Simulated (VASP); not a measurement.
Input of a VASP 6.6.1 run:

Contents of INCAR:

```
ALGO     = Normal         # electronic algorithm
EDIFF    = 1E-7           # SCF threshold, eV
EDIFFG   = -0.04          # ionic threshold
ENCUT    = 600            # plane-wave cutoff, eV
GGA      = PE             # functional
GGA_COMPAT= False        
IBRION   = 2              # ionic algorithm
ISIF     = 3              # what is computed and relaxed
ISMEAR   = 0              # smearing method
LASPH    = True           # aspherical terms in the spheres
LCHARG   = False          # write CHGCAR
LREAL    = False          # projectors in reciprocal space
LWAVE    = False          # write WAVECAR
NELM     = 120            # most SCF steps
NELMIN   = 4            
NSW      = 60             # ionic steps
PREC     = Accurate       # precision mode
SIGMA    = 0.1            # smearing width, eV
```

Contents of KPOINTS:

```
k-points
0
Gamma
  6 6 6
```

Contents of POSCAR:

```
PbF2
1.0
    0.0000000000      2.9579484500      2.9579484500
    2.9579484500      0.0000000000      2.9579484500
    2.9579484500      2.9579484500      0.0000000000
Pb F
1 2
Direct
    0.0000000000      0.0000000000      0.0000000000
    0.7500000000      0.7500000000      0.7500000000
    0.2500000000      0.2500000000      0.2500000000
```

Potentials or basis: VASP PAW PBE potentials, release 64 (Pb_d, F).

Launch:

```console
$ cat potpaw_PBE.64/Pb_d/POTCAR potpaw_PBE.64/F/POTCAR > POTCAR
$ mpirun -np 1 vasp_std > vasp.out
```

**Question.** Predict the relaxed volume.

**Answer.** 18.05 Å³/atom.

**Question.** Estimate the band gap on the k mesh.

**Answer.** 4.43 eV (least direct gap 4.56 eV).

**Question.** Estimate the space group after relaxing (to 0.1 Å).

**Answer.** Fm-3m (No. 225).

**Question.** Estimate the relaxed cell.

**Answer.** a = 4.246 Å, b = 4.246 Å, c = 4.246 Å, α = 60.00°, β = 60.00°, γ = 60.00°.

Final structure:
```
Pb F
1.0
     0.00000    3.00254    3.00254
     3.00254    0.00000    3.00254
     3.00254    3.00254    0.00000
Pb F
1 2
Direct
  0.00000 0.00000 0.00000
  0.75000 0.75000 0.75000
  0.25000 0.25000 0.25000
```

Caveat: spin-orbit coupling is left out, which moves the levels of the heavy elements. A k mesh can miss the band edges.

Timing: the PBE cell relaxation behind this (3 atoms in its input) needed 37 s of wall time on one MPI rank of Intel Xeon 8481C. The host was shared with other jobs.
